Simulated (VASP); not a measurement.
Write the native input for VASP 6.6.1 that does the following.

- Task: relaxation of the atoms
- Functional: PBE
- Dispersion: D3(BJ)
- Potentials or basis: VASP PAW PBE potentials, release 64 (C, H)
- Cutoff: 520 eV
- k mesh: 1 × 1 × 1
- Occupations: fermi-dirac, width 0.05 eV
- Spin: no spin polarisation
- Dipole correction: no
- Further INCAR settings: LREAL = Auto; ALGO = Normal; EDIFF = 1e-07; IBRION = 2; EDIFFG = -0.3; NSW = 35

The structure of H13C7 lies in POSCAR:

```
H13C7
1.0
    8.2523720000      0.0000000000      0.0000000000
    0.0000000000      8.2523720000      0.0000000000
    0.0000000000      0.0000000000      8.2523720000
C H
14 26
Direct
    0.6045573000      0.2744864000      0.6439819000
    0.6244460000      0.3879062000      0.5520113000
    0.1396189000      0.5376670000      0.1386596000
    0.2000955000      0.4666849000      0.2708437000
    0.4840798000      0.6076605000      0.8909793000
    0.4058913000      0.6425137000      0.7537193000
    0.9490916000      0.9704724000      0.8553868000
    0.8090873000      0.9783855000      0.9360383000
    0.5303773000      0.9657937000      0.4326706000
    0.5446126000      0.9526561000      0.2720677000
    0.8564337000      0.3579374000      0.2090422000
    0.8064809000      0.3374806000      0.0565471000
    0.9725862000      0.8163880000      0.4227190000
    0.9466070000      0.8395444000      0.2647400000
    0.6418776000      0.4873135000      0.4714031000
    0.5871257000      0.1750791000      0.7245901000
    0.1501986000      0.6671792000      0.1188055000
    0.0773753000      0.4687933000      0.0455915000
    0.2623391000      0.5355585000      0.3639119000
    0.1895157000      0.3371727000      0.2906979000
    0.6058522000      0.6514085000      0.9141556000
    0.4291024000      0.5341382000      0.9850616000
    0.4608687000      0.7160361000      0.6596370000
    0.2841189000      0.5987658000      0.7305431000
    1.0403677000      0.8803362000      0.8840866000
    0.9774186000      1.0538486000      0.7577880000
    0.7807604000      0.8950094000      1.0336371000
    0.7178112000      1.0685217000      0.9073385000
    0.5368598000      1.0822386000      0.4933176000
    0.5117340000      0.8605718000      0.5092233000
    0.5632559000      1.0578779000      0.1955150000
    0.5381302000      0.8362111000      0.2114206000
    0.9245773000      0.4641791000      0.2457666000
    0.8309637000      0.2691716000      0.3025913000
    0.8319509000      0.4262464000     -0.0370021000
    0.7383373000      0.2312389000      0.0198226000
    0.9937654000      0.9169163000      0.5047253000
    0.9736005000      0.6960777000      0.4756711000
    0.9455928000      0.9598547000      0.2117879000
    0.9254279000      0.7390161000      0.1827337000
```

The input as run:

INCAR

```
  PREC = Accurate
  ENCUT = 520
  EDIFF = 1E-7
  ISMEAR = -1
  SIGMA = 0.05
  LREAL = Auto
  LASPH = T
  NELM = 100
  ALGO = Normal
  ISIF = 2
  LWAVE = F
  LCHARG = F
  GGA = PE
  IVDW = 12
  IBRION = 2
  NSW = 35
  EDIFFG = -0.3
```

KPOINTS

```
Automatic mesh
0
Gamma
  1 1 1
```

Potentials or basis: VASP PAW PBE potentials, release 64 (C, H).

Run with:

```console
$ cat potpaw_PBE.64/C/POTCAR potpaw_PBE.64/H/POTCAR > POTCAR
$ mpirun -np 1 vasp_gam > vasp.out
```

It gave:

```yaml
Energy_gained_by_relaxing: 18.7 meV/atom
Ionic_steps: 30
Pressure_after_relaxing: 0.5 GPa
Largest_force_after_relaxing: 0.250 eV/Å
Band_gap_on_the_k_mesh: 4.56 eV
Dispersion_energy_per_atom: -0.038 eV
```

Caveat: the k points lie up to 0.76 Å⁻¹ apart; the relaxation stopped at a loose force limit of 0.3 eV/Å, so its end isn't a converged minimum.

Run time: 23 min on 1 thread of Intel(R) Xeon(R) Platinum 8488C (Sapphire Rapids), with other jobs on the host, peak memory 0.59 GiB.
